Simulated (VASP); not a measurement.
Input of a VASP 6.6.1 run:

File INCAR:

```
SYSTEM = ScInSbP3
PREC = Accurate
ENCUT = 520
EDIFF = 1E-7
ISMEAR = 0
SIGMA = 0.1
LREAL = .FALSE.
LASPH = .TRUE.
NELM = 150
ALGO = Normal
ISIF = 2
LWAVE = .FALSE.
LCHARG = .FALSE.
ISPIN = 2
MAGMOM = 1 0 0 0 0 0
LORBIT = 11
LMAXMIX = 4
GGA = PE
NBANDS = 35
```

The input KPOINTS:

```
regular mesh
0
G
  4 4 4
  0 0 0
```

Contents of POSCAR:

```
ScInSbP3
1.0
    4.9658671769      0.0000000000      0.0000000000
    0.0000000000      4.9658671769      0.0000000000
    0.0000000000      0.0000000000      5.8169928725
Sc In Sb P
1 1 1 3
Direct
    0.0000000000      0.0000000000      0.0000000000
    0.5000000000      0.5000000000      0.5000000000
    0.0000000000      0.0000000000      0.5000000000
    0.0000000000      0.5000000000      0.0000000000
    0.5000000000      0.0000000000      0.0000000000
    0.5000000000      0.5000000000      0.0000000000
```

Potentials or basis: VASP PAW PBE potentials, release 64 (Sc_sv, In_d, Sb, P).

Launch:

```console
$ cat potpaw_PBE.64/Sc_sv/POTCAR potpaw_PBE.64/In_d/POTCAR potpaw_PBE.64/Sb/POTCAR potpaw_PBE.64/P/POTCAR > POTCAR
$ mpirun -np 1 vasp_std > vasp.out
```

Problem. Estimate the pressure.

Solution. -0.1 GPa.

Problem. Estimate the net moment.

Solution. 0.00 μB per cell.

Stress tensor (GPa, compression positive):
```
-0.14  0.00  0.00
 0.00 -0.14  0.00
 0.00  0.00 -0.04
```

Cost: the PBE single point behind this (6 atoms in its input) took 3.9 min on one MPI rank of virtual AMD Turin. The host was shared, so the time is rough.
